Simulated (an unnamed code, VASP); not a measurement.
# One calculation of Be3CdTe4, two programs

File INCAR:

```
SYSTEM = Be3CdTe4
  ALGO = Normal
  EDIFF = 1E-6
  EDIFFG = -0.01
  ENCUT = 600
  GGA = PE
  IBRION = 2
  ISIF = 3
  ISMEAR = 0
  LASPH = .TRUE.
  LCHARG = .FALSE.
  LREAL = .FALSE.
  LWAVE = .FALSE.
  NELM = 100
  NSW = 100
  PREC = Accurate
  SIGMA = 0.02
```

The input KPOINTS:

```
k-points
0
G
  8 8 8
  0 0 0
```

The input POSCAR:

```
Be3CdTe4
1.0
   -2.9559969898      2.9559969898      5.8485541400
    2.9559969898     -2.9559969898      5.8485541400
    2.9559969898      2.9559969898     -5.8485541400
Be Cd Te
3 1 4
Direct
    0.5000000000      0.5000000000      0.0000000000
    0.7500000000      0.2500000000      0.5000000000
    0.2500000000      0.7500000000      0.5000000000
    0.0000000000      0.0000000000      0.0000000000
    0.4100032533      0.4100032533      0.5497741553
    0.5899967467      0.1397709020      0.0000000000
    0.8602290980      0.8602290980      0.4502258447
    0.1397709020      0.5899967467      0.0000000000
```

Input for the unnamed code:

```yaml
crystal:
  lattice:
    - [-2.9559969898, 2.9559969898, 5.84855414]
    - [2.9559969898, -2.9559969898, 5.84855414]
    - [2.9559969898, 2.9559969898, -5.84855414]
  atoms:
    - { symbol: Be, position: [0.5, 0.5, 0.0] }
    - { symbol: Be, position: [0.75, 0.25, 0.5] }
    - { symbol: Be, position: [0.25, 0.75, 0.5] }
    - { symbol: Cd, position: [0.0, 0.0, 0.0] }
    - { symbol: Te, position: [0.4100032533, 0.4100032533, 0.5497741553] }
    - { symbol: Te, position: [0.5899967467, 0.139770902, 0.0] }
    - { symbol: Te, position: [0.860229098, 0.860229098, 0.4502258447] }
    - { symbol: Te, position: [0.139770902, 0.5899967467, 0.0] }
basis:
  ecutwfc: 420
kpoints:
  mp_grid: { grid: [8, 8, 8] }
hamiltonian:
  xc: pbe
scf:
  occupations: { method: gaussian, width: 0.02 }
output:
  forces: true
  stress: true
  eigenvalues: true
relax:
  adjacent_minimum: "off"
  f_tol: 0.01
  max_steps: 80
  cell: { stress_tol: 0.05 }
```

Change from the starting cell: species swapped into the Cu3SbS4 type (I-42m, No. 121).

Alike in both runs: task relaxation of cell and atoms; functional PBE; k mesh 8 × 8 × 8; occupations gaussian, width 0.02 eV; no spin polarisation.

|  | VASP | unnamed code |
| --- | --- | --- |
| version | VASP 6.6.1 | unnamed code |
| potentials or method | VASP PAW PBE potentials, release 64 (Be, Cd, Te) | scalar-relativistic, plane waves, PAW |
| plane-wave cutoff (eV) | 600 | 420 |
| valence electrons in the cell | 42 | 90 |

|  | VASP | unnamed code | unnamed code less VASP |
| --- | --- | --- | --- |
| gap on the k mesh at the Fermi level, each at its own relaxed structure (eV) | 2.05 | 2.06 | +0.015 |
| relaxed volume (Å³/atom) | 25.72 | 25.63 | -0.081 |
| relaxed length of the cell vector where the two differ most in proportion (Å) | 7.204 | 7.196 | -0.0081 |

VASP's potentials hold 42 valence electrons a cell and the unnamed code's 90, so a difference there can come from the potentials and not from the codes.

Spin-orbit coupling is off throughout.

Run times:

- unnamed code: 246 s of wall time on 1 thread of an Intel Xeon at 2.7 GHz, started by `dft run input.yaml --threads 1 --pin off --max-ram 2560MiB --backend cpu --events-out ev --progress --plain --runs-dir out`.

Each run was timed once on a shared host, so it is rough. The unnamed code's time covers its whole relaxation, of 4 steps. The unnamed code was a development build. These times show the scale of the cost.
